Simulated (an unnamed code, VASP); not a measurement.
**One calculation of BeS, two programs**

```
Be S
1.0
     5.38034    0.00000    0.00000
     0.00000    5.38034    0.00000
     0.00000    0.00000    2.93720
Be S
4 4
Direct
  0.66924 0.66924 0.50000
  0.16924 0.83076 0.25000
  0.33076 0.33076 0.00000
  0.83076 0.16924 0.75000
  0.83076 0.83076 0.00000
  0.33076 0.66924 0.75000
  0.16924 0.16924 0.50000
  0.66924 0.33076 0.25000
```

Alike in both runs: task relaxation of cell and atoms; functional PBE; k mesh 4 × 4 × 6; occupations gaussian, width 0.1 eV; no spin polarisation.

|  | VASP | unnamed code |
| --- | --- | --- |
| version | VASP 6.6.1 | unnamed code |
| potentials or method | VASP PAW PBE potentials, release 64 (Be, S), cutoff 600 eV | scalar-relativistic, plane waves, PAW |
| valence electrons in the cell | 32 | 32 |

|  | VASP | unnamed code | unnamed code less VASP |
| --- | --- | --- | --- |
| gap on the k mesh at the Fermi level, each at its own relaxed structure (eV) | 2.44 | 2.43 | -0.012 |
| relaxed volume (Å³/atom) | 14.57 | 14.56 | -0.015 |
| relaxed length of the cell vector where the two differ most in proportion (Å) | 5.946 | 5.944 | -0.0020 |

Noted on VASP's run: the volume moved by over 15 %.

Cost of the runs:

|  | VASP | unnamed code |
| --- | --- | --- |
| wall time | not given | 65 s |
| run on | 1 core | 1 thread |
| processor | Intel Xeon 8259CL | Intel Xeon at 2.5 GHz (Skylake/Cascade Lake) |
| launch command | `mpirun -np 1 vasp_std > vasp.out` | `dft run input.yaml --threads 1 --pin off --max-ram 2560MiB --backend cpu --events-out ev --progress --plain --runs-dir out` |

Each run was timed once on a host shared with other jobs, which can slow it. The unnamed code's time covers its whole relaxation, of 8 steps. The unnamed code was a development build.
